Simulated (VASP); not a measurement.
# Si16C15 (a cell with a defect) in VASP: single point with LDA

Aim: the single point of Si16C15 (a cell with a defect) with LDA.

All numbers are computed with VASP 6.6.1; they aren't measurements. Logs are shortened: lines on timing, memory, paths and dates and some standing lists are left out, and cuts for length are marked.

**1. The cell of the first run**

The cell holds a defect, 31 atoms: a = 7.586 Å, b = 7.586 Å, c = 7.586 Å, α = 109.47°, β = 109.47°, γ = 109.47°.

**2. Single point, LDA**

INCAR

```
ALGO     = Normal         # electronic algorithm
EDIFF    = 1E-6           # SCF threshold, eV
ENCUT    = 520            # plane-wave cutoff, eV
GGA      = CA             # functional
GGA_COMPAT= False        
ISIF     = 2              # what is computed and relaxed
ISMEAR   = -1             # smearing method
LASPH    = True           # aspherical terms in the spheres
LCHARG   = True           # write CHGCAR
LELF     = True           # ELF
LREAL    = Auto         
LVHAR    = True         
LWAVE    = False          # write WAVECAR
NBANDS   = 83             # bands
NELECT   = 122.0        
NELM     = 120            # most SCF steps
PREC     = Accurate       # precision mode
SIGMA    = 0.01           # smearing width, eV
```

KPOINTS

```
Automatic mesh
0
Gamma
  1 1 1
  0.25 0.25 0.25
```

POSCAR

```
Si16C15
1.0
   -4.3797050000      4.3797050000     -4.3797050000
    4.3797050000      4.3797050000      4.3797050000
    4.3797050000     -4.3797050000     -4.3797050000
Si C
16 15
Direct
    0.0007833500     -0.0001649100      0.7348262500
    0.0007832400      0.2501606700      0.4994645000
    0.0007812600      0.4988606000      0.2507660000
    0.0007903800      0.7342801200      0.0004536400
    0.2510833900     -0.0001403500      0.4994587600
    0.2665211400      0.2656108700      0.2662296700
    0.2510840800      0.4988568300      0.0004676700
    0.2494695100      0.7495623900      0.7501736000
    0.4997659100     -0.0001388700      0.2507650900
    0.4997671200      0.2501592700      0.0004690200
    0.5018191500      0.5008872200      0.7517945400
    0.5018121500      0.7511825600      0.5014892500
    0.7350549200     -0.0001648100      0.0004508700
    0.7504981600      0.2485662600      0.7501780800
    0.7521015000      0.5008925800      0.5015006900
    0.7505002700      0.7495671800      0.2491645300
    0.4999575300      0.2483342800      0.2489416000
    0.0007869800      0.2505548500      0.7520174300
    0.0007782400      0.4998631700      0.5004708400
    0.0007896500      0.7514089300      0.2511629900
    0.2514900400     -0.0001428200      0.7519962300
    0.2492631400      0.2483408300      0.4996598000
    0.2492532000      0.4990353500      0.2489383800
    0.2514925100      0.7513936300      0.0004696300
    0.5007891100     -0.0001338200      0.5004718400
    0.5007905600      0.4998651100      0.0004728400
    0.5015950300      0.7491496200      0.7497553800
    0.7523229600     -0.0001362400      0.2511714900
    0.7523271800      0.2505627700      0.0004735300
    0.7500887500      0.5006947500      0.7497694900
    0.7500812900      0.7491569900      0.5012925000
```

Potentials or basis: VASP PAW LDA potentials, release 64 (Si, C).

Started as:

```
cat potpaw_LDA.64/Si/POTCAR potpaw_LDA.64/C/POTCAR > POTCAR
mpirun -np 1 vasp_std > vasp.out
```

OUTCAR:

```text
EDIFF = 1E-6
   ENCUT = 520
   GGA = CA
   ISIF = 2
   ISMEAR = -1
   LASPH = True
   LREAL = Auto
   NELECT = 122.0
   NELM = 120
   PREC = Accurate

 ion  position               nearest neighbor table
   1  0.001  1.000  0.735-  31 1.86  21 1.86  18 1.86  16 3.01   5 3.01   2 3.01  15 3.09   8 3.09
                            12 3.09  10 3.09  14 3.09   7 3.09
   2  0.001  0.250  0.499-  28 1.89  22 1.89  19 1.89  18 1.91   1 3.01   3 3.08   6 3.09  13 3.09
                             8 3.09  15 3.09  16 3.10   5 3.10  14 3.10   7 3.10   9 3.10  11 3.10
   3  0.001  0.499  0.251-  29 1.89  23 1.89  19 1.89  20 1.91   4 3.01   2 3.08   6 3.09  13 3.09
                             8 3.09  15 3.09  14 3.10   7 3.10  16 3.10   5 3.10  10 3.10  12 3.10
   4  0.001  0.734  0.000-  30 1.86  24 1.86  20 1.86  14 3.01   7 3.01   3 3.01  15 3.09   8 3.09
                            11 3.09   9 3.09  16 3.09   5 3.09
   5  0.251  1.000  0.499-  20 1.89  22 1.89  25 1.89  21 1.91   1 3.01   9 3.08   6 3.09   4 3.09
                            12 3.09  14 3.09  16 3.10   2 3.10   3 3.10  10 3.10   8 3.10  11 3.10
   6  0.267  0.266  0.266-  22 1.86  23 1.86  17 1.86  11 3.01  12 3.01  15 3.01   2 3.09   5 3.09
                             3 3.09   9 3.09  10 3.09   7 3.09
   7  0.251  0.499  0.000-  18 1.89  23 1.89  26 1.89  24 1.91   4 3.01  10 3.08   6 3.09   1 3.09
                            11 3.09  16 3.09  14 3.10   3 3.10   8 3.10   2 3.10   9 3.10  12 3.10
   8  0.249  0.750  0.750-  24 1.89  21 1.89  19 1.89  27 1.91  13 3.01  15 3.08   4 3.09   1 3.09
                             2 3.09   3 3.09   9 3.10  10 3.10   7 3.10   5 3.10  11 3.10  12 3.10
   9  0.500  1.000  0.251-  24 1.89  17 1.89  25 1.89  28 1.91  13 3.01   5 3.08   4 3.09   6 3.09
[... 16 lines left out ...]
  18  0.001  0.251  0.752-   1 1.86  14 1.89   7 1.89   2 1.91
  19  0.001  0.500  0.500-  15 1.89   8 1.89   2 1.89   3 1.89
  20  0.001  0.751  0.251-   4 1.86  16 1.89   5 1.89   3 1.91
  21  0.251  1.000  0.752-   1 1.86   8 1.89  10 1.89   5 1.91
  22  0.249  0.248  0.500-   6 1.86   5 1.89   2 1.89  11 1.91
  23  0.249  0.499  0.249-   6 1.86   7 1.89   3 1.89  12 1.91
  24  0.251  0.751  0.000-   4 1.86   8 1.89   9 1.89   7 1.91
  25  0.501  1.000  0.500-  12 1.89   9 1.89   5 1.89  14 1.89
  26  0.501  0.500  0.000-  11 1.89  10 1.89  16 1.89   7 1.89
  27  0.502  0.749  0.750-  13 1.86  12 1.89  11 1.89   8 1.91
  28  0.752  1.000  0.251-  13 1.86   2 1.89  16 1.89   9 1.91
  29  0.752  0.251  0.000-  13 1.86   3 1.89  14 1.89  10 1.91
  30  0.750  0.501  0.750-   4 1.86  15 1.89  11 1.89  14 1.91
  31  0.750  0.749  0.501-   1 1.86  15 1.89  12 1.89  16 1.91

  LATTYP: Found a body centered cubic cell.
 ALAT       =     8.7594100000

  Lattice vectors:

 A1 = (  -4.3797050000,   4.3797050000,  -4.3797050000)
 A2 = (   4.3797050000,   4.3797050000,   4.3797050000)
 A3 = (   4.3797050000,  -4.3797050000,  -4.3797050000)

Analysis of symmetry for initial positions (statically):
=====================================================================
 Subroutine PRICEL returns:
 Original cell was already a primitive cell.

 Routine SETGRP: Setting up the symmetry group for a
 body centered cubic supercell.

 Subroutine GETGRP returns: Found  1 space group operations
 (whereof  1 operations were pure point group operations)
 out of a pool of 48 trial point group operations.

The static configuration has the point symmetry C_1 .

Analysis of symmetry for dynamics (positions and initial velocities):
=====================================================================
 Subroutine PRICEL returns:
 Original cell was already a primitive cell.

 Routine SETGRP: Setting up the symmetry group for a
 body centered cubic supercell.

 Subroutine GETGRP returns: Found  1 space group operations
 (whereof  1 operations were pure point group operations)
 out of a pool of 48 trial point group operations.

The dynamic configuration has the point symmetry C_1 .

 Subroutine INISYM returns: Found  1 space group operations
 (whereof  1 operations are pure point group operations),
 and found     1 'primitive' translations

----------------------------------------------------------------------------------------

                                     Primitive cell

  volume of cell :     336.0428

  direct lattice vectors                    reciprocal lattice vectors
    -4.379705000  4.379705000 -4.379705000     0.000000000  0.114162940 -0.114162940
     4.379705000  4.379705000  4.379705000     0.114162940  0.114162940  0.000000000
     4.379705000 -4.379705000 -4.379705000     0.114162940  0.000000000 -0.114162940

  length of vectors
     7.585871582  7.585871582  7.585871582     0.161450778  0.161450778  0.161450778

  position of ions in fractional coordinates (direct lattice)
     0.000783350  0.999835090  0.734826250
[... 66 lines left out ...]

 KPOINTS: Automatic mesh

Automatic generation of k-mesh.
 Grid dimensions read from file:
 generate k-points for:    1    1    1

 Generating k-lattice:

  Cartesian coordinates                     Fractional coordinates (reciprocal lattice)
     0.000000000  0.114162940 -0.114162940     1.000000000  0.000000000  0.000000000
     0.114162940  0.114162940  0.000000000     0.000000000  1.000000000  0.000000000
     0.114162940  0.000000000 -0.114162940     0.000000000  0.000000000  1.000000000

  Length of vectors
     0.161450778  0.161450778  0.161450778

  Shift w.r.t. Gamma in fractional coordinates (k-lattice)
     0.250000000  0.250000000  0.250000000

 Subroutine IBZKPT returns following result:
 ===========================================

 Found      1 irreducible k-points:

 Following reciprocal coordinates:
            Coordinates               Weight
  0.250000  0.250000  0.250000      2.000000
   k-points           NKPTS =      1   k-points in BZ     NKDIM =      1   number of bands    NBANDS=     83
   number of dos      NEDOS =    301   number of ions     NIONS =     31
   total plane-waves  NPLWV = 175616
   dimension x,y,z NGX =    56 NGY =   56 NGZ =   56
   dimension x,y,z NGXF=   112 NGYF=  112 NGZF=  112
   ions per type =              16  15
   NGX,Y,Z   is equivalent  to a cutoff of  12.27, 12.27, 12.27 a.u.
   NGXF,Y,Z  is equivalent  to a cutoff of  24.55, 24.55, 24.55 a.u.
 SYSTEM =  unknown system
   PREC   = accura    normal or accurate (medium, high low for compatibility)
   ISTART =      0    job   : 0-new  1-cont  2-samecut
   ICHARG =      2    charge: 1-file 2-atom 10-const
   ISPIN  =      1    spin polarized calculation?
   LNONCOLLINEAR =      F non collinear calculations
   LSORBIT =      F    spin-orbit coupling
   LASPH  =      T    aspherical Exc in radial PAW
   ENCUT  =  520.0 eV  38.22 Ry    6.18 a.u.  14.10 14.10 14.10*2*pi/ulx,y,z
   NELM   =    120;   NELMIN=  2; NELMDL= -5     # of ELM steps
   EDIFF  = 0.1E-05   stopping-criterion for ELM
   LREAL  =      T    real-space projection
   EDIFFG = 0.1E-04   stopping-criterion for IOM
   NSW    =      0    number of steps for IOM
   IBRION =     -1    ionic relax: 0-MD 1-quasi-New 2-CG
   NFREE  =      0    steps in history (QN), initial steepest desc. (CG)
   ISIF   =      2    stress and relaxation
   ISYM   =      2    0-nonsym 1-usesym 2-fastsym
   POTIM  = 0.5000    time-step for ionic-motion
   TEBEG  =    0.0;   TEEND  =   0.0 temperature during run
   PSTRESS=    0.0 pullay stress
   NELECT =     122.0000    total number of electrons
   NUPDOWN=      -1.0000    fix difference up-down
   EMIN   =  10.00;   EMAX   =-10.00  energy-range for DOS
   EFERMI =   0.00;   METHOD = LEGACY
   ISMEAR =    -1;   SIGMA  =   0.01  broadening in eV -4-tet -1-fermi 0-gaus
   EFERMI_NEDOS =   21; number of points for ismear=-14 and -15
   IALGO  =     38    algorithm
   IMIX   =      4    mixing-type and parameters
     AMIX     =   0.40;   BMIX     =  1.00
     AMIX_MAG =   1.60;   BMIX_MAG =  1.00
  volume/ion in A,a.u.               =      10.84        73.15
  Fermi-wavevector in a.u.,A,eV,Ry     =   1.167876  2.206965 18.557441  1.363933
  Thomas-Fermi vector in A             =   2.304370
   LORBIT       =      0    0 simple, 1 ext, 2 COOP (PROOUT), +10 PAW based schemes
   GGA     = CA    functional components
   LHFCALC =     F    Hartree Fock is set to
   AEXX    =    0.0000 exact exchange contribution
   IVDW    =     0    specifies the selected vdW correction
   LEPSILON=     F    determine dielectric tensor
   LRPA    =     F    only Hartree local field effects (RPA)
 non-spin polarized calculation
  energy-cutoff  :      520.00
  volume of cell :      336.04
 maximum number of plane-waves:      9024
 NGX is ok and might be reduce to    56

 number of electron     121.9999990 magnetization

 Free energy of the ion-electron system (eV)
  ---------------------------------------------------
  ext. energy  EPLUGINS =         0.00000000
  ---------------------------------------------------
  free energy    TOTEN  =      -269.05948785 eV

  energy without entropy =     -269.05948785  energy(sigma->0) =     -269.05948785

 E-fermi :   7.3617     XC(G=0): -11.3035

 val. band max:        7.0712860121   @ k =   0.2500   0.2500   0.2500
 cond. band min:       9.9785389004   @ k =   0.2500   0.2500   0.2500
 fundamental gap:      2.9072528883
 Fermi energy:         7.3617239271

 k-point     1 :       0.2500    0.2500    0.2500
  band No.  band energies     occupation
      1      -6.2911      2.00000
      2      -6.2908      2.00000
      3      -6.2905      2.00000
      4      -5.9362      2.00000
      5      -3.6047      2.00000
      6      -3.6043      2.00000
[... 65 lines left out ...]
     72      11.7976      0.00000
     73      11.7979      0.00000
 [bands above 73 left out]

------------------------ aborting loop because EDIFF is reached ----------------------------------------

  FORCE on cell =-STRESS in cart. coord.  units (eV):
  Direction    XX          YY          ZZ          XY          YZ          ZX
  --------------------------------------------------------------------------------------
  -------------------------------------------------------------------------------------
  Total      -36.6268346    -36.6291896    -36.6138054     -0.0030308     -0.0168960     -0.0039623
  in kB     -174.6286118   -174.6398399   -174.5664913     -0.0144503     -0.0805562     -0.0188915
  external PRESSURE =    -174.6116477 kB  Pullay stress =       0.0000000 kB

 VOLUME and BASIS-vectors are now :
 -----------------------------------------------------------------------------
  energy-cutoff  :      520.00
  volume of cell :      336.04
      direct lattice vectors                 reciprocal lattice vectors
    -4.379705000  4.379705000 -4.379705000     0.000000000  0.114162940 -0.114162940
     4.379705000  4.379705000  4.379705000     0.114162940  0.114162940  0.000000000
     4.379705000 -4.379705000 -4.379705000     0.114162940  0.000000000 -0.114162940

 POSITION                                       TOTAL-FORCE (eV/Angst)
 -----------------------------------------------------------------------------------
      7.59387      1.16409      1.15723        -0.117254      0.121797      0.125847
      3.27971     -1.08845     -1.09531        -0.001354     -0.005172     -0.005713
      3.27972      1.09000      1.08316        -0.001096      0.006150      0.008203
      3.21446      3.21741      3.21048        -0.119550     -0.123281     -0.119349
      5.46690      3.29128      1.09194         0.006244     -0.005188      0.001219
      1.16202      1.16457     -1.16999         0.117233      0.119382     -0.114648
[... 23 lines left out ...]
      2.19150      2.19429     -4.37604         0.006801      0.010236     -0.003641
      2.19147      4.37071     -2.19956         0.004616      0.003203     -0.010369
 -----------------------------------------------------------------------------------
    total drift:                               -0.005268     -0.000272     -0.024467

  FREE ENERGIE OF THE ION-ELECTRON SYSTEM (eV)
  ---------------------------------------------------
  free  energy   TOTEN  =      -269.0594878475 eV

  energy  without entropy=     -269.0594878475  energy(sigma->0) =     -269.05948785
```

Wall time 67 s (1 thread of Intel Xeon 8481C, shared host); peak memory 0.31 GiB.

What came out:

```
Free energy   : -269.0595 eV
Largest force : 0.211 eV/Å
```

Forces in eV/Å, atoms in the order of the input:
```
Si  -0.117  0.122  0.126
Si  -0.001 -0.005 -0.006
Si  -0.001  0.006  0.008
Si  -0.120 -0.123 -0.119
Si   0.006 -0.005  0.001
Si   0.117  0.119 -0.115
Si   0.007 -0.002  0.008
Si   0.002  0.004 -0.005
Si  -0.004  0.005  0.000
Si  -0.004 -0.002 -0.006
Si  -0.004  0.000  0.009
Si  -0.005 -0.006  0.003
Si   0.121 -0.117  0.121
Si   0.006  0.005  0.000
Si  -0.002 -0.007  0.009
Si   0.006  0.002 -0.004
C   -0.002 -0.005  0.002
C   -0.005 -0.005 -0.010
C   -0.003  0.002 -0.008
C    0.001  0.010  0.000
C    0.003 -0.003  0.011
C   -0.010 -0.004  0.000
C   -0.009 -0.007 -0.004
C    0.006  0.007  0.002
C   -0.003  0.002 -0.008
C   -0.003  0.002 -0.008
C    0.009  0.003 -0.004
C   -0.001 -0.001  0.013
C   -0.003 -0.008 -0.003
C    0.007  0.010 -0.004
C    0.005  0.003 -0.010
```

Caveat: the k points lie up to 1.01 Å⁻¹ apart, too coarse for converged energies, forces and pressures; the cell carries a net charge on a neutralising background, which shifts energy and pressure; the cell is charged against a uniform background, so pressure and absolute levels hang on convention.
